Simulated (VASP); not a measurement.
# TiNi (P4/mmm) in VASP: single point with LDA

Aim: the single point of TiNi with LDA.

Program: VASP 6.6.1. These are calculated values, not measurements. Logs are shortened: lines on timing, memory, paths and dates and some standing lists are left out, and cuts for length are marked.

## (1) The cell of the first run

Symmetry: P4/mmm, No. 123, tetragonal system. The conventional cell has a = 2.736 Å, b = 2.736 Å, c = 3.581 Å, α = 90.00°, β = 90.00°, γ = 90.00°. Ti (site symmetry 4/mmm) has 8 Ni at 2.64 Å and 6 Ti at 2.74 to 3.58 Å within 3.6 Å. Ni (site symmetry 4/mmm) has 8 Ti at 2.64 Å and 6 Ni at 2.74 to 3.58 Å within 3.6 Å.

## (2) Single point, LDA, collinear spin, ferromagnetic start

POSCAR

```
TiNi
1.0
    2.7358030000      0.0000000000      0.0000000000
    0.0000000000      2.7358030000      0.0000000000
    0.0000000000      0.0000000000      3.5814100000
Ti Ni
1 1
Direct
    0.5000000000      0.5000000000      0.5000000000
    0.0000000000      0.0000000000      0.0000000000
```

INCAR.step1

```
PREC = Accurate
ENCUT = 520
EDIFF = 1E-6
ISMEAR = -1
SIGMA = 0.08
LREAL = F
LASPH = T
NELM = 200
ALGO = Normal
ISIF = 2
LWAVE = F
LCHARG = T
ISPIN = 2
MAGMOM = 1 1.5
LMAXMIX = 4
GGA = CA
NBANDS = 22
GGA_COMPAT = F
NEDOS = 2001
LORBIT = 11
```

KPOINTS.step1

```
Automatic mesh
0
Gamma
  12 12 9
```

INCAR.step2

```
PREC = Accurate
ENCUT = 520
EDIFF = 1E-6
ISMEAR = -5
SIGMA = 0.08
LREAL = F
LASPH = T
NELM = 200
ALGO = Normal
ISIF = 2
LWAVE = F
LCHARG = F
ISPIN = 2
MAGMOM = 1 1.5
LORBIT = 10
LMAXMIX = 4
GGA = CA
NBANDS = 22
NEDOS = 2001
ICHARG = 11
GGA_COMPAT = F
```

KPOINTS.step2

```
Automatic mesh
0
Gamma
  18 18 14
```

Potentials or basis: VASP PAW LDA potentials, release 64 (Ti_sv, Ni).

The run is started by

```bash
$ cat potpaw_LDA.64/Ti_sv/POTCAR potpaw_LDA.64/Ni/POTCAR > POTCAR
$ cp INCAR.step1 INCAR
$ cp KPOINTS.step1 KPOINTS
$ mpirun -np 1 vasp_std > vasp.out
$ cp INCAR.step2 INCAR
$ cp KPOINTS.step2 KPOINTS
$ mpirun -np 1 vasp_std > vasp.out
```

OUTCAR:

```text
PREC = Accurate
   ENCUT = 520
   EDIFF = 1E-6
   ISMEAR = -5
   LREAL = F
   LASPH = T
   NELM = 200
   ISIF = 2
   ISPIN = 2
   LORBIT = 10
   GGA = CA
   ICHARG = 11

 ion  position               nearest neighbor table
   1  0.500  0.500  0.500-   2 2.64   2 2.64   2 2.64   2 2.64   2 2.64   2 2.64   2 2.64   2 2.64

   2  0.000  0.000  0.000-   1 2.64   1 2.64   1 2.64   1 2.64   1 2.64   1 2.64   1 2.64   1 2.64

  LATTYP: Found a simple tetragonal cell.
 ALAT       =     2.7358030000
 C/A-ratio  =     1.3090891413

  Lattice vectors:

 A1 = (   2.7358030000,   0.0000000000,   0.0000000000)
 A2 = (   0.0000000000,   2.7358030000,   0.0000000000)
 A3 = (   0.0000000000,   0.0000000000,   3.5814100000)

Analysis of symmetry for initial positions (statically):
=====================================================================
 Subroutine PRICEL returns:
 Original cell was already a primitive cell.

 Routine SETGRP: Setting up the symmetry group for a
 simple tetragonal supercell.

 Subroutine GETGRP returns: Found 16 space group operations
 (whereof 16 operations were pure point group operations)
 out of a pool of 16 trial point group operations.

The static configuration has the point symmetry D_4h.

Analysis of symmetry for dynamics (positions and initial velocities):
=====================================================================
 Subroutine PRICEL returns:
 Original cell was already a primitive cell.

 Routine SETGRP: Setting up the symmetry group for a
 simple tetragonal supercell.

 Subroutine GETGRP returns: Found 16 space group operations
 (whereof 16 operations were pure point group operations)
 out of a pool of 16 trial point group operations.

The dynamic configuration has the point symmetry D_4h.

Analysis of structural, dynamic, and magnetic symmetry:
=====================================================================
 Subroutine PRICEL returns:
 Original cell was already a primitive cell.

 Routine SETGRP: Setting up the symmetry group for a
 simple tetragonal supercell.

 Subroutine GETGRP returns: Found 16 space group operations
 (whereof 16 operations were pure point group operations)
 out of a pool of 16 trial point group operations.

The overall configuration has the point symmetry D_4h.

 Subroutine INISYM returns: Found 16 space group operations
 (whereof 16 operations are pure point group operations),
 and found     1 'primitive' translations

----------------------------------------------------------------------------------------

                                     Primitive cell

  volume of cell :      26.8055

  direct lattice vectors                    reciprocal lattice vectors
     2.735803000  0.000000000  0.000000000     0.365523395  0.000000000  0.000000000
     0.000000000  2.735803000  0.000000000     0.000000000  0.365523395  0.000000000
     0.000000000  0.000000000  3.581410000     0.000000000  0.000000000  0.279219637

  length of vectors
     2.735803000  2.735803000  3.581410000     0.365523395  0.365523395  0.279219637

  position of ions in fractional coordinates (direct lattice)
     0.500000000  0.500000000  0.500000000
     0.000000000  0.000000000  0.000000000

  ion indices of the primitive-cell ions
   primitive index   ion index
                 1           1
                 2           2

----------------------------------------------------------------------------------------

 KPOINTS: Automatic mesh

Automatic generation of k-mesh.
 Grid dimensions read from file:
 generate k-points for:   18   18   14

 Generating k-lattice:

  Cartesian coordinates                     Fractional coordinates (reciprocal lattice)
     0.020306855  0.000000000  0.000000000     0.055555556  0.000000000  0.000000000
     0.000000000  0.020306855  0.000000000     0.000000000  0.055555556  0.000000000
     0.000000000  0.000000000  0.019944260     0.000000000  0.000000000  0.071428571

  Length of vectors
     0.020306855  0.020306855  0.019944260

  Shift w.r.t. Gamma in fractional coordinates (k-lattice)
     0.000000000  0.000000000  0.000000000

 TETIRR: Found   6804 inequivalent tetrahedra from    27216

 Subroutine IBZKPT returns following result:
 ===========================================

 Found    440 irreducible k-points:

 Following reciprocal coordinates:
            Coordinates               Weight
  0.000000  0.000000  0.000000      1.000000
  0.055556  0.000000  0.000000      4.000000
  0.111111  0.000000  0.000000      4.000000
  0.166667  0.000000  0.000000      4.000000
  0.222222  0.000000  0.000000      4.000000
  0.277778  0.000000  0.000000      4.000000
[... 16 lines left out ...]
  0.277778  0.111111  0.000000      8.000000
  0.333333  0.111111  0.000000      8.000000
 [... further k-points ...]
   k-points           NKPTS =    440   k-points in BZ     NKDIM =    440   number of bands    NBANDS=     22
   number of dos      NEDOS =   2001   number of ions     NIONS =      2
   total plane-waves  NPLWV =  11200
   dimension x,y,z NGX =    20 NGY =   20 NGZ =   28
   dimension x,y,z NGXF=    40 NGYF=   40 NGZF=   56
   ions per type =               1   1
   NGX,Y,Z   is equivalent  to a cutoff of  12.15, 12.15, 13.00 a.u.
   NGXF,Y,Z  is equivalent  to a cutoff of  24.31, 24.31, 25.99 a.u.
 SYSTEM =  unknown system
   PREC   = accura    normal or accurate (medium, high low for compatibility)
   ISTART =      0    job   : 0-new  1-cont  2-samecut
   ICHARG =     11    charge: 1-file 2-atom 10-const
   ISPIN  =      2    spin polarized calculation?
   LNONCOLLINEAR =      F non collinear calculations
   LSORBIT =      F    spin-orbit coupling
   LASPH  =      T    aspherical Exc in radial PAW
   ENCUT  =  520.0 eV  38.22 Ry    6.18 a.u.   5.09  5.09  6.66*2*pi/ulx,y,z
   NELM   =    200;   NELMIN=  2; NELMDL=  0     # of ELM steps
   EDIFF  = 0.1E-05   stopping-criterion for ELM
   LREAL  =      F    real-space projection
   EDIFFG = 0.1E-04   stopping-criterion for IOM
   NSW    =      0    number of steps for IOM
   IBRION =     -1    ionic relax: 0-MD 1-quasi-New 2-CG
   NFREE  =      0    steps in history (QN), initial steepest desc. (CG)
   ISIF   =      2    stress and relaxation
   ISYM   =      2    0-nonsym 1-usesym 2-fastsym
   POTIM  = 0.5000    time-step for ionic-motion
   TEBEG  =    0.0;   TEEND  =   0.0 temperature during run
   PSTRESS=    0.0 pullay stress
   NELECT =      22.0000    total number of electrons
   NUPDOWN=      -1.0000    fix difference up-down
   EMIN   =  10.00;   EMAX   =-10.00  energy-range for DOS
   EFERMI =   0.00;   METHOD = LEGACY
   ISMEAR =    -5;   SIGMA  =   0.08  broadening in eV -4-tet -1-fermi 0-gaus
   EFERMI_NEDOS =   21; number of points for ismear=-14 and -15
   IALGO  =     38    algorithm
   IMIX   =      4    mixing-type and parameters
     AMIX     =   0.40;   BMIX     =  1.00
     AMIX_MAG =   1.60;   BMIX_MAG =  1.00
  volume/ion in A,a.u.               =      13.40        90.45
  Fermi-wavevector in a.u.,A,eV,Ry     =   1.532761  2.896499 31.964941  2.349357
  Thomas-Fermi vector in A             =   2.639922
   LORBIT       =     10    0 simple, 1 ext, 2 COOP (PROOUT), +10 PAW based schemes
   GGA     = CA    functional components
   LHFCALC =     F    Hartree Fock is set to
   AEXX    =    0.0000 exact exchange contribution
   IVDW    =     0    specifies the selected vdW correction
   LEPSILON=     F    determine dielectric tensor
   LRPA    =     F    only Hartree local field effects (RPA)
 spin polarized calculation
 Fermi weights with tetrahedron method with Bloechl corrections
  energy-cutoff  :      520.00
  volume of cell :       26.81
 maximum number of plane-waves:       740

 number of electron      22.0000032 magnetization      -0.0000336

 Free energy of the ion-electron system (eV)
  ---------------------------------------------------
  ext. energy  EPLUGINS =         0.00000000
  ---------------------------------------------------
  free energy    TOTEN  =       -15.79573526 eV

  energy without entropy =      -15.79573526  energy(sigma->0) =      -15.79573526

 E-fermi :   9.0752     XC(G=0): -12.7894

 val. band max:        9.1193482263   @ k =   0.5000   0.0556   0.5000
 cond. band min:       8.9846751082   @ k =   0.5000   0.1111   0.5000
 fundamental gap:     -0.1346731181
 Fermi energy:         9.0751754071

 spin component 1

 k-point     1 :       0.0000    0.0000    0.0000
  band No.  band energies     occupation
      1     -47.0897      1.00000
      2     -23.7167      1.00000
      3     -23.3685      1.00000
      4     -23.3685      1.00000
      5       1.5383      1.00000
      6       5.1943      1.00000
[... 14 lines left out ...]
     21      28.1662      0.00000
     22      29.7317      0.00000
[... 552 lines left out ...]
  band No.  band energies     occupation
      1     -47.0143      1.00000
      2     -23.8482      1.00000
      3     -23.6548      1.00000
      4     -23.4001      1.00000
      5       4.0482      1.00000
      6       6.1736      1.00000
[... 14 lines left out ...]
     21      26.0701      0.00000
     22      28.7452      0.00000

 [... further k-points ...]

 spin component 2

 k-point     1 :       0.0000    0.0000    0.0000
  band No.  band energies     occupation
      1     -47.0897      1.00000
      2     -23.7167      1.00000
      3     -23.3685      1.00000
      4     -23.3685      1.00000
      5       1.5383      1.00000
      6       5.1943      1.00000
[... 14 lines left out ...]
     21      28.1662      0.00000
     22      29.7317      0.00000
[... 552 lines left out ...]
  band No.  band energies     occupation
      1     -47.0143      1.00000
      2     -23.8482      1.00000
      3     -23.6548      1.00000
      4     -23.4001      1.00000
      5       4.0482      1.00000
      6       6.1736      1.00000
[... 14 lines left out ...]
     21      26.0701      0.00000
     22      28.7452      0.00000

 [... further k-points ...]

------------------------ aborting loop because EDIFF is reached ----------------------------------------

  FORCE on cell =-STRESS in cart. coord.  units (eV):
  Direction    XX          YY          ZZ          XY          YZ          ZX
  --------------------------------------------------------------------------------------
  -------------------------------------------------------------------------------------
  Total       -1.9279955     -1.9279955     -2.1847919      0.0000000     -0.0000000      0.0000000
  in kB     -115.2372577   -115.2372577   -130.5861098      0.0000000     -0.0000000      0.0000000
  external PRESSURE =    -120.3535417 kB  Pullay stress =       0.0000000 kB

 VOLUME and BASIS-vectors are now :
 -----------------------------------------------------------------------------
  energy-cutoff  :      520.00
  volume of cell :       26.81
      direct lattice vectors                 reciprocal lattice vectors
     2.735803000  0.000000000  0.000000000     0.365523395  0.000000000  0.000000000
     0.000000000  2.735803000  0.000000000     0.000000000  0.365523395  0.000000000
     0.000000000  0.000000000  3.581410000     0.000000000  0.000000000  0.279219637

 POSITION                                       TOTAL-FORCE (eV/Angst)
 -----------------------------------------------------------------------------------
      1.36790      1.36790      1.79070         0.000000      0.000000      0.000000
      0.00000      0.00000      0.00000         0.000000      0.000000      0.000000
 -----------------------------------------------------------------------------------
    total drift:                                0.000000      0.000000      0.000000

  FREE ENERGIE OF THE ION-ELECTRON SYSTEM (eV)
  ---------------------------------------------------
  free  energy   TOTEN  =       -15.7957352561 eV

  energy  without entropy=      -15.7957352561  energy(sigma->0) =      -15.79573526

 total charge

# of ion       s       p       d       tot
------------------------------------------
    1        2.248   6.143   1.937  10.327
    2        0.550   0.474   8.322   9.347
--------------------------------------------------
tot          2.798   6.617  10.259  19.674

 magnetization (x)

# of ion       s       p       d       tot
------------------------------------------
    1        0.000   0.000   0.000   0.000
    2       -0.000   0.000  -0.000  -0.000
--------------------------------------------------
tot          0.000   0.000  -0.000  -0.000
```

Wall time 5.9 min (1 thread of Oxide Virtual Turin-like, shared host); peak memory 0.47 GiB.

What came out:

| Item | Value |
| --- | --- |
| Net moment | 0.00 μB per cell |
| Valence electrons inside the program's atomic spheres | Ti 10.33; Ni 9.35 |

Caveat: the moments typed at the start vanished in this run.
